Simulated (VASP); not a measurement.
CaO:

```
Ca O
1.0
     2.91366    0.00000    0.00000
     0.00000    2.91366    0.00000
     0.00000    0.00000    2.91366
Ca O
1 1
Direct
  0.00000 0.00000 0.00000
  0.50000 0.50000 0.50000
```

This cell differs from its parent crystal: strain +0.4%.

Base run:

```yaml
Program: VASP 6.6.1
Functional: r2SCAN
Potentials_or_basis: VASP PAW PBE potentials, release 64 (Ca_sv, O)
Cutoff: 520 eV
k_mesh: 8 × 8 × 8
Occupations: gaussian, width 0.01 eV
Spin: no spin polarisation
```

Its results: band gap on the k mesh 3.28 eV (least direct gap 3.59 eV); pressure -0.2 GPa.

Task: The run is repeated on the same cell with these changes: functional from r2SCAN to HSE06; k mesh from 8 × 8 × 8 to 6 × 6 × 6. What comes out?

Result: Band gap on the k mesh 4.47 eV (least direct gap 4.82 eV); pressure 0.0 GPa.

Several settings changed at once.

Caveats: the structure was generated, so it needn't be the stable form of CaO; the PAW data sets were made with another functional, which shifts forces and pressure a little.

A k mesh can miss the band edges.

Wall time of the runs with 2 atoms in the input: r2SCAN single point, 22 s; HSE06 single point, 18 min. They ran on one MPI rank of Intel Xeon Platinum 8488C (Sapphire Rapids). Launch command: `mpirun -np 1 vasp_std > vasp.out`. The times give a sense of scale, and aren't a controlled comparison. The hosts were shared, so the times are rough.
